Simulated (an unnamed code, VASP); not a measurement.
One calculation of NaH, two programs

Contents of INCAR:

```
SYSTEM = NaH
PREC = Accurate
ENCUT = 500
EDIFF = 1E-6
ISMEAR = 0
SIGMA = 0.1
LREAL = .FALSE.
LASPH = .TRUE.
NELM = 120
ALGO = Normal
ISIF = 2
LWAVE = .FALSE.
LCHARG = .FALSE.
GGA = PE
NBANDS = 11
GGA_COMPAT = .FALSE.
```

The input KPOINTS:

```
Automatic mesh
0
G
  6 6 6
  0 0 0
```

POSCAR

```
NaH
1.0
    3.3014752800      0.0000000000      0.0000000000
    0.0000000000      3.3014752800      0.0000000000
    0.0000000000      0.0000000000      3.3014752800
Na H
1 1
Direct
    0.0000000000      0.0000000000      0.0000000000
    0.5000000000      0.5000000000      0.5000000000
```

Input for the unnamed code:

```yaml
crystal:
  lattice:
    - [3.30147528, 0.0, 0.0]
    - [0.0, 3.30147528, 0.0]
    - [0.0, 0.0, 3.30147528]
  atoms:
    - { symbol: Na, position: [0.0, 0.0, 0.0] }
    - { symbol: H, position: [0.5, 0.5, 0.5] }
basis:
  ecutwfc: 420
kpoints:
  mp_grid: { grid: [6, 6, 6] }
hamiltonian:
  xc: pbe
scf:
  occupations: { method: gaussian, width: 0.1 }
output:
  forces: true
  stress: true
  eigenvalues: true
```

Alike in both runs: task single point; functional PBE; k mesh 6 × 6 × 6; occupations gaussian, width 0.1 eV; no spin polarisation.

```csv
,VASP,unnamed code
version,VASP 6.6.1,unnamed code
potentials or method,"VASP PAW PBE potentials, release 64 (Na_pv, H), cutoff 500 eV","scalar-relativistic, plane waves, PAW"
valence electrons in the cell,8,10
```

```csv
,VASP,unnamed code,unnamed code less VASP
gap on the k mesh at the Fermi level (eV),1.03,1.03,0.000
least direct gap on the mesh (eV),3.55,3.55,+0.002
pressure (GPa),-4.3,-4.3,+0.08
```

With one functional, cell and mesh, what is left measures potentials, basis and numerics. VASP's potentials hold 8 valence electrons a cell and the unnamed code's 10, so a difference there can come from the potentials and not from the codes.

How long it took:

|  | unnamed code | VASP |
| --- | --- | --- |
| wall time | 1.4 s | not given |
| run on | 1 thread | 1 core |
| processor | not recorded | Intel Xeon Platinum 8259CL (Skylake/Cascade Lake) |
| launch command | `dft run input.yaml --threads 1 --pin off --max-ram 1331MiB --backend cpu --events-out ev --progress --plain --runs-dir out` | `mpirun -np 1 vasp_std > vasp.out` |

Each time is that of a single run on a shared host, so it is rough. A run may also have computed things that aren't shown. The unnamed code was a development build.
